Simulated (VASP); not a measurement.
ZrTi2Si2: relaxation of cell and atoms with PBE

Crystal: ZrTi2Si2.

```
Zr Ti Si
1.0
     3.69408    0.00000    0.00000
    -1.84704    3.19916    0.00000
     0.00000    0.00000    6.24107
Zr Ti Si
1 2 2
Direct
  0.00000 0.00000 0.50000
  0.33333 0.66667 0.50000
  0.66667 0.33333 0.50000
  0.00000 0.00000 0.24247
  0.00000 0.00000 0.75753
```

The cell was generated, and may not be a known phase.

```yaml
Program: VASP 6.6.1
Task: relaxation of cell and atoms
Functional: PBE
Potentials_or_basis: VASP PAW PBE potentials, release 64 (Zr_sv, Ti_sv, Si)
Cutoff: 550 eV
k_mesh: 6 × 6 × 4
Occupations: gaussian, width 0.1 eV
Spin: no spin polarisation
Dipole_correction: no
Second_try: crashed
Further_INCAR_settings: ALGO = All; EDIFF = 1e-07; IBRION = 2; EDIFFG = -0.04; NSW = 90; ISIF = 3
```

| Property | Result |
| --- | --- |
| Relaxed volume | 28.87 Å³/atom |
| Relaxed cell | a = 4.816 Å, b = 4.816 Å, c = 7.185 Å, α = 90.00°, β = 90.00°, γ = 120.00° |
| Space group after relaxing (to 0.1 Å) | P6/mmm (No. 191) |
| Pressure after relaxing | 0.0 GPa |
| Largest force after relaxing | 0.021 eV/Å |
| Band gap on the k mesh | zero (bands 22 and 23 overlap by 0.69 eV) |

Forces on the atoms (eV/Å):
```
Zr   0.000  0.000  0.000
Ti   0.000  0.000  0.000
Ti   0.000  0.000  0.000
Si   0.000  0.000  0.021
Si   0.000  0.000 -0.021
```

Final structure:
```yaml
crystal:
  lattice:
    - [4.81606, 0.00000, 0.00000]
    - [-2.40803, 4.17083, 0.00000]
    - [0.00000, 0.00000, 7.18510]
  atoms:
    - { symbol: Zr, position: [0.00000, 0.00000, 0.50000] }
    - { symbol: Ti, position: [0.33333, 0.66667, 0.50000] }
    - { symbol: Ti, position: [0.66667, 0.33333, 0.50000] }
    - { symbol: Si, position: [0.00000, 0.00000, 0.15569] }
    - { symbol: Si, position: [0.00000, 0.00000, 0.84431] }
```

Levels at points of the mesh, in eV from the Fermi level:
| k point | band 18 | band 19 | band 20 | band 21 | band 22 | band 23 | band 24 | band 25 | band 26 |
| --- | --- | --- | --- | --- | --- | --- | --- | --- | --- |
| (0.00, 0.00, 0.00) | -0.70 | -0.47 | -0.47 | -0.23 | -0.23 | -0.11 | -0.11 | 0.55 | 1.08 |
| (0.50, 0.00, 0.00) | -1.74 | -1.74 | -0.99 | -0.64 | -0.58 | -0.44 | -0.35 | 0.22 | 0.95 |
| (0.00, 0.00, 0.50) | -1.17 | -0.22 | -0.22 | -0.12 | -0.12 | 0.01 | 0.01 | 0.62 | 1.08 |
| (0.50, 0.00, 0.50) | -2.02 | -1.50 | -1.09 | -0.45 | -0.35 | -0.02 | 0.71 | 1.03 | 1.03 |

It took 25 min on 4 MPI ranks on AMD EPYC 9R45 96-Core Processor (Zen 5), with other jobs on the host, peak memory 0.23 GiB a rank.

Caveat: the volume moved by over 15 % at a fixed basis, so the end points are rough.
